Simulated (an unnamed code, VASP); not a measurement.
**MgTe: VASP beside the unnamed code**

Contents of POSCAR:

```
MgTe
1.0
    4.5776356483     -0.0242614689      0.0000000000
   -2.3098288726      3.9764794951      0.0000000000
    0.0000000000      0.0000000000      7.4550892570
Mg Te
2 2
Direct
    0.3329164660      0.6666392773     -0.0006093774
    0.6670835340      0.3333607227      0.4993906226
    0.3362578537      0.6667228731      0.3756093774
    0.6637421463      0.3332771269      0.8756093774
```

Contents of INCAR.step1:

```
PREC = Accurate
ENCUT = 520
EDIFF = 1E-5
ISMEAR = 0
SIGMA = 0.01
LREAL = False
LASPH = True
NELM = 120
ALGO = Normal
ISIF = 2
LWAVE = True
GGA = PE
NBANDS = 16
GGA_COMPAT = False
```

The input INCAR.step2:

```
PREC = Accurate
ENCUT = 520
EDIFF = 1E-6
ISMEAR = 0
SIGMA = 0.01
LREAL = False
LASPH = True
NELM = 120
ALGO = Normal
ISIF = 2
LWAVE = False
LCHARG = True
GGA = PE
LHFCALC = True
HFSCREEN = 0.2079
PRECFOCK = Normal
LELF = True
LVHAR = True
ISTART = 1
NBANDS = 16
GGA_COMPAT = False
```

KPOINTS

```
Automatic mesh
0
Gamma
  6 6 2
```

Input for the unnamed code:

```yaml
crystal:
  lattice:
    - [4.5776356483, -0.0242614689, 0.0]
    - [-2.3098288726, 3.9764794951, 0.0]
    - [0.0, 0.0, 7.455089257]
  atoms:
    - { symbol: Mg, position: [0.332916466, 0.6666392773, -0.0006093774] }
    - { symbol: Mg, position: [0.667083534, 0.3333607227, 0.4993906226] }
    - { symbol: Te, position: [0.3362578537, 0.6667228731, 0.3756093774] }
    - { symbol: Te, position: [0.6637421463, 0.3332771269, 0.8756093774] }
kpoints:
  mp_grid: { grid: [6, 6, 2] }
  band_path:
    path:
      - [0.0, 0.0, 0.0]
      - [0.5, 0.0, 0.0]
      - [0.3333333333, 0.3333333333, 0.0]
      - [0.0, 0.0, 0.5]
      - [0.5, 0.0, 0.5]
      - [0.3333333333, 0.3333333333, 0.5]
    npoints: 1
hamiltonian:
  xc: hse06
scf:
  occupations: { method: fixed }
  n_extra_bands: 5
output:
  forces: true
  stress: true
  eigenvalues: true
  write_density: true
  write_potential: true
  elf: true
  volumetric_format: npy
```

Change from the starting cell: shear_xy strain -1.1%.

Alike in both runs: task single point; functional HSE06; k mesh 6 × 6 × 2; no spin polarisation.

|  | VASP | unnamed code |
| --- | --- | --- |
| version | VASP 6.6.1 | unnamed code |
| potentials or method | VASP PAW PBE potentials, release 64 (Mg, Te) | plane waves, PAW |
| plane-wave cutoff (eV) | 520 | 420 |
| occupations | gaussian, width 0.01 eV | fixed |
| valence electrons in the cell | 16 | 52 |

VASP gave:

- gap on the k mesh at the Fermi level (eV): 3.18
- pressure (GPa): -0.2
- traceless stress, the component that is largest in VASP (GPa): 0.13

Question: What did the unnamed code give for the same quantities?

Answer: gap on the k mesh at the Fermi level (eV): 3.30; pressure (GPa): -0.1; traceless stress, the component that is largest in VASP (GPa): 0.13.

VASP's potentials hold 16 valence electrons a cell and the unnamed code's 52, so a difference there can come from the potentials and not from the codes. The unnamed code's warnings: stress exchange threshold loose, stress scf threshold loose.

The k mesh is coarse, so the values compare programs but aren't converged. Neither program's run includes spin-orbit coupling.

Run times:

|  | VASP | unnamed code |
| --- | --- | --- |
| wall time | not given | 74 s |
| run on | 1 core | 4 threads |
| processor | Intel Xeon 6975P-C (Granite Rapids) | not recorded |
| launch command | `mpirun -np 1 vasp_std > vasp.out` | `dft run input.yaml --threads 4 --pin off --max-ram 3686MiB --backend cpu --events-out ev --progress --plain --runs-dir out` |

Each run was timed once on a host shared with other jobs, which can slow it. A run may also have computed things that aren't shown. The unnamed code was a development build. These times show the scale of the cost.
